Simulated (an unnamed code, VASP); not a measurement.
# One calculation of Hf2N, two programs

```
CELL_PARAMETERS angstrom
5.29554 0.00000 0.00000
0.00000 5.29554 0.00000
0.00000 0.00000 3.22745
ATOMIC_POSITIONS crystal
Hf 0.29546 0.29546 0.00000
Hf 0.70454 0.70454 0.00000
Hf 0.79546 0.20454 0.50000
Hf 0.20454 0.79546 0.50000
N 0.00000 0.00000 0.00000
N 0.50000 0.50000 0.50000
```

Alike in both runs: task relaxation of cell and atoms; functional PBEsol; k mesh 8 × 8 × 12; occupations fermi-dirac, width 0.15 eV; no spin polarisation.

|  | VASP | unnamed code |
| --- | --- | --- |
| version | VASP 6.6.1 | unnamed code |
| potentials or method | VASP PAW PBE potentials, release 64 (Hf_pv, N) | scalar-relativistic, plane waves, PAW |
| plane-wave cutoff (eV) | 600 | 420 |
| valence electrons in the cell | 50 | 114 |

```csv
,VASP,unnamed code,unnamed code less VASP
"gap on the k mesh at the Fermi level, each at its own relaxed structure (eV)",none,none,-
relaxed volume (Å³/atom),15.01,15.09,+0.076
relaxed length of the cell vector where the two differ most in proportion (Å),3.222,3.228,+0.0064
```

VASP's potentials were made for PBE, not for PBEsol. A gap of «none» marks a metal or a gap that the smearing closes. VASP's potentials hold 50 valence electrons a cell and the unnamed code's 114, so a difference there can come from the potentials and not from the codes.

Spin-orbit coupling is off throughout.

Time and hardware:

- unnamed code: 82 s of wall time on 4 threads of an Arm Neoverse V1, started by `dft run input.yaml --threads 4 --pin off --max-ram 12288MiB --backend cpu --events-out ev --progress --plain --runs-dir out`.

Each time is that of a single run on a host shared with other jobs, which can slow it. The unnamed code's time covers its whole relaxation, of 7 steps. The unnamed code was a development build. These times show the scale of the cost.
